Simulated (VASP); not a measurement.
Input of a VASP 6.6.1 run:

The input INCAR:

```
PREC = Accurate
ENCUT = 500
EDIFF = 1E-7
ISMEAR = 0
SIGMA = 0.1
LREAL = F
LASPH = T
NELM = 200
ALGO = Normal
ISIF = 3
LWAVE = F
LCHARG = F
GGA = PE
IBRION = 2
NSW = 100
EDIFFG = -0.01
GGA_COMPAT = F
NELMIN = 4
LMAXMIX = 6
```

Contents of KPOINTS:

```
Automatic mesh
0
Gamma
  12 12 8
```

Contents of POSCAR:

```
Dy2B
1.0
    3.6893284094      0.0000000000      0.0000000000
   -1.8446642047      3.1950521255      0.0000000000
    0.0000000000      0.0000000000      6.4139371790
Dy B
2 1
Direct
    0.6666666667      0.3333333333      0.7776503524
    0.3333333333      0.6666666667      0.2223496476
    0.0000000000      0.0000000000      0.0000000000
```

Potentials or basis: VASP PAW PBE potentials, release 64 (Dy_3, B), 4f in core.

The run is started by

```sh
$ cat potpaw_PBE.64/Dy_3/POTCAR potpaw_PBE.64/B/POTCAR > POTCAR
$ mpirun -np 1 vasp_std > vasp.out
```

(1) Estimate the relaxed cell.

(2) Predict the relaxed volume.

(3) Predict the band gap on the k mesh.

## Answers

(1) a = 3.729 Å, b = 3.729 Å, c = 6.392 Å, α = 90.00°, β = 90.00°, γ = 120.00°.

(2) 25.65 Å³/atom.

(3) zero (an odd number of electrons rules out a gap without spin polarisation).

Caveat: spin-orbit coupling is left out, which moves the levels of the heavy elements; the 4f electrons are frozen in the core, so they carry no moment and show no levels.

Run time: the PBE cell relaxation behind this (3 atoms in its input) took 9.6 min on one MPI rank of Intel Xeon 8259CL. The host was shared, so the time is rough.
